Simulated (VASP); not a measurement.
# SiO2 (P1) in VASP: notebook, part 2 of 2

VASP 6.6.1. Earlier steps stand in the parts before.

## Step 4: Single point, LDA

INCAR reads:

```
PREC = Accurate
ENCUT = 520
EDIFF = 1E-6
ISMEAR = 0
SIGMA = 0.02
LREAL = False
LASPH = True
NELM = 100
ALGO = Normal
ISIF = 2
LWAVE = False
LCHARG = False
GGA = CA
NBANDS = 25
```

KPOINTS reads:

```
regular mesh
0
Gamma
  2 2 4
```

POSCAR reads:

```
SiO2
1.0
   -2.3885848797      2.4146137571      3.7697606263
    2.3704856368     -2.3478870885      3.7159729780
    2.4211115729      2.3804137817     -3.7274496093
Si O
2 4
Direct
   -0.0307515946     -0.0022305666     -0.0007496808
    0.7266070421      0.2897720004      0.5390523173
    0.9500067252      0.6383290985      0.8484468233
    0.3664321211      0.2330867362      0.3625046623
    0.7375185214      0.1218099156      0.1393711296
    0.8822663358      0.0196771364      0.6449320950
```

Potentials or basis: VASP PAW LDA potentials, release 64 (Si, O).

Command:

```console
cat potpaw_LDA.64/Si/POTCAR potpaw_LDA.64/O/POTCAR > POTCAR
mpirun -np 1 vasp_std > vasp.out
```

OUTCAR:

```text
PREC = Accurate
   ENCUT = 520
   EDIFF = 1E-6
   ISMEAR = 0
   LREAL = False
   LASPH = True
   NELM = 100
   ISIF = 2
   GGA = CA

 ion  position               nearest neighbor table
   1  0.969  0.998  0.999-   3 1.51   5 1.60   6 1.65   4 1.70   2 2.87   2 3.03   2 3.11
   2  0.727  0.290  0.539-   4 1.50   3 1.50   6 1.68   5 1.74   1 2.87   1 3.03   1 3.11
   3  0.950  0.638  0.848-   2 1.50   1 1.51
   4  0.366  0.233  0.363-   2 1.50   1 1.70
   5  0.738  0.122  0.139-   1 1.60   2 1.74
   6  0.882  0.020  0.645-   1 1.65   2 1.68

  LATTYP: Found a triclinic cell.
 ALAT       =     5.0741297286
 B/A-ratio  =     1.3269236942
 C/A-ratio  =     0.9936731632
 COS(alpha) =     0.0113706310
 COS(beta)  =     0.5506136748
 COS(gamma) =     0.6752660959

  Lattice vectors:

 A1 = (  -2.3885848797,   2.4146137571,   3.7697606263)
 A2 = (  -4.7590705165,   4.7625008456,   0.0537876483)
 A3 = (  -2.4211115729,  -2.3804137817,   3.7274496093)

Analysis of symmetry for initial positions (statically):
=====================================================================
 Subroutine PRICEL returns:
 Original cell was already a primitive cell.

 Routine SETGRP: Setting up the symmetry group for a
 triclinic supercell.

 Subroutine GETGRP returns: Found  1 space group operations
 (whereof  1 operations were pure point group operations)
 out of a pool of  2 trial point group operations.

The static configuration has the point symmetry C_1 .

Analysis of symmetry for dynamics (positions and initial velocities):
=====================================================================
 Subroutine PRICEL returns:
 Original cell was already a primitive cell.

 Routine SETGRP: Setting up the symmetry group for a
 triclinic supercell.

[... 117 lines left out ...]
   IMIX   =      4    mixing-type and parameters
     AMIX     =   0.40;   BMIX     =  1.00
     AMIX_MAG =   1.60;   BMIX_MAG =  1.00
  volume/ion in A,a.u.               =      14.33        96.71
  Fermi-wavevector in a.u.,A,eV,Ry     =   1.177566  2.225277 18.866669  1.386661
  Thomas-Fermi vector in A             =   2.313910
   LORBIT       =      0    0 simple, 1 ext, 2 COOP (PROOUT), +10 PAW based schemes
   GGA     = CA    functional components
   LHFCALC =     F    Hartree Fock is set to
   AEXX    =    0.0000 exact exchange contribution
   IVDW    =     0    specifies the selected vdW correction
   LEPSILON=     F    determine dielectric tensor
   LRPA    =     F    only Hartree local field effects (RPA)
 non-spin polarized calculation
 Gauss-broadening in eV      SIGMA  =   0.02
  energy-cutoff  :      520.00
  volume of cell :       85.98
 maximum number of plane-waves:      2334
 NGX is ok and might be reduce to    40
   NGX = 19   NGY = 19   NGZ = 19

 number of electron      32.0000002 magnetization

 Free energy of the ion-electron system (eV)
  ---------------------------------------------------
  ext. energy  EPLUGINS =         0.00000000
  ---------------------------------------------------
  free energy    TOTEN  =       -50.65509334 eV

  energy without entropy =      -50.65509334  energy(sigma->0) =      -50.65509334

 E-fermi :  -0.0284     XC(G=0):  -8.9698

 val. band max:       -0.2149448336   @ k =   0.0000   0.0000   0.0000
 cond. band min:       5.2091232481   @ k =   0.0000   0.0000   0.0000
 fundamental gap:      5.4240680817
 Fermi energy:        -0.0284470021

 k-point     1 :       0.0000    0.0000    0.0000
  band No.  band energies     occupation
      1     -19.9027      2.00000
      2     -17.9049      2.00000
      3     -16.9099      2.00000
      4     -16.4577      2.00000
      5      -9.7418      2.00000
      6      -6.2947      2.00000
[... 325 lines left out ...]
     24      12.3639      0.00000
     25      13.0489      0.00000

------------------------ aborting loop because EDIFF is reached ----------------------------------------

  FORCE on cell =-STRESS in cart. coord.  units (eV):
  Direction    XX          YY          ZZ          XY          YZ          ZX
  --------------------------------------------------------------------------------------
  -------------------------------------------------------------------------------------
  Total        4.3699924      1.5193279      3.0807278     -2.2720207      2.6793036      6.6236123
  in kB       81.4277218     28.3102118     57.4043666    -42.3354209     49.9244780    123.4202747
  external PRESSURE =      55.7141001 kB  Pullay stress =       0.0000000 kB

 VOLUME and BASIS-vectors are now :
 -----------------------------------------------------------------------------
  energy-cutoff  :      520.00
  volume of cell :       85.98
      direct lattice vectors                 reciprocal lattice vectors
    -2.388584880  2.414613757  3.769760626    -0.001092322  0.207394354  0.131736119
     2.370485637 -2.347887088  3.715972978     0.209037566 -0.002601421  0.134116048
     2.421111573  2.380413782 -3.727449609     0.207289229  0.207155117 -0.001345358

 POSITION                                       TOTAL-FORCE (eV/Angst)
 -----------------------------------------------------------------------------------
      2.46936      2.37634      3.63686         3.905904     -0.738285      4.320030
      0.25644      2.35729      1.80663        -7.932955      1.953192     -0.154922
      1.29816      2.81483      2.79077        -0.340368      2.688757     -0.067121
      0.55494      1.20044      0.89629         1.048155     -4.003087     -3.637416
     -1.13544      1.82659      2.71341         1.507911      0.518111     -0.169027
     -0.49927      3.61934      0.99510         1.811352     -0.418688     -0.291544
 -----------------------------------------------------------------------------------
    total drift:                                0.000958      0.000548     -0.000192

  FREE ENERGIE OF THE ION-ELECTRON SYSTEM (eV)
  ---------------------------------------------------
  free  energy   TOTEN  =       -50.6550933417 eV

  energy  without entropy=      -50.6550933417  energy(sigma->0) =      -50.65509334
```

OSZICAR:

```text
N       E                     dE             d eps       ncg     rms          rms(c)
DAV:   1     0.171393665610E+03    0.17139E+03   -0.16426E+04   600   0.115E+03
DAV:   2    -0.460472037446E+02   -0.21744E+03   -0.20616E+03   807   0.273E+02
DAV:   3    -0.576842393185E+02   -0.11637E+02   -0.11579E+02   815   0.660E+01
DAV:   4    -0.578019793362E+02   -0.11774E+00   -0.11770E+00   728   0.751E+00
DAV:   5    -0.578034548363E+02   -0.14755E-02   -0.14753E-02   800   0.824E-01    0.223E+01
DAV:   6    -0.508737748632E+02    0.69297E+01   -0.21339E+01   757   0.293E+01    0.117E+01
DAV:   7    -0.507401560463E+02    0.13362E+00   -0.83378E-01   782   0.508E+00    0.384E+00
DAV:   8    -0.506676192441E+02    0.72537E-01   -0.56040E-02   792   0.184E+00    0.156E+00
DAV:   9    -0.506545274954E+02    0.13092E-01   -0.21597E-02   800   0.113E+00    0.238E-01
DAV:  10    -0.506548736376E+02   -0.34614E-03   -0.13277E-03   711   0.284E-01    0.111E-01
DAV:  11    -0.506550713901E+02   -0.19775E-03   -0.23088E-04   712   0.102E-01    0.413E-02
DAV:  12    -0.506550847463E+02   -0.13356E-04   -0.60688E-05   758   0.762E-02    0.165E-02
DAV:  13    -0.506550930002E+02   -0.82540E-05   -0.11517E-05   672   0.248E-02    0.957E-03
DAV:  14    -0.506550933417E+02   -0.34145E-06   -0.44726E-06   776   0.165E-02
   1 F= -.50655093E+02 E0= -.50655093E+02  d E =-.121581E-40
```

stdout:

```text
POSCAR found type information on POSCAR SiO
 POSCAR found :  2 types and       6 ions
 scaLAPACK will be used
 LDA part: xc-table for (Slater(with rela. corr.)+CA(PZ))
 , standard interpolation
 POSCAR, INCAR and KPOINTS ok, starting setup
 FFT: planning ... GRIDC
 FFT: planning ... GRID_SOFT
 FFT: planning ... GRID
 WAVECAR not read
 entering main loop
```

Wall time 24 s (1 thread of Intel Xeon Platinum 8488C (Sapphire Rapids), shared host); peak memory 0.18 GiB.

Results:

```yaml
Free_energy: -50.6551 eV
Pressure: 5.6 GPa
Largest_force: 8.171 eV/Å
Band_gap_on_the_k_mesh: 5.42 eV, direct
```

Forces in eV/Å, atoms in the order of the input:
```
Si   3.906 -0.738  4.320
Si  -7.933  1.953 -0.155
O   -0.340  2.689 -0.067
O    1.048 -4.003 -3.637
O    1.508  0.518 -0.169
O    1.811 -0.419 -0.292
```

Stress tensor (GPa, compression positive):
```
 8.14 -4.23 12.34
-4.23  2.83  4.99
12.34  4.99  5.74
```

Caveat: the k points lie up to 0.78 Å⁻¹ apart; forces of over 1 eV/Å act on the atoms, so gaps and moduli don't describe the material at rest. Expect the measured gap to be larger: semilocal functionals such as LDA lack the derivative discontinuity.

## Step 5: Overview

```csv
k mesh,gap on the mesh (eV),pressure (GPa),largest force (eV/Å)
1 × 1 × 1,5.30,6.5,7.90
2 × 2 × 2,5.42,5.5,8.16
2 × 2 × 4,5.42,5.6,8.17
```

Alike in all rows: task single point; level LDA; potentials or basis VASP PAW LDA potentials, release 64 (Si, O); no spin polarisation; cell as given; cutoff (eV) 520; smearing gaussian 0.02 eV.

Caveats: all runs use coarse meshes; forces of over 1 eV/Å act on the atoms, so gaps and moduli don't describe the material at rest.

Total energies depend on the potentials used, so only differences within one code and one set of settings carry meaning.
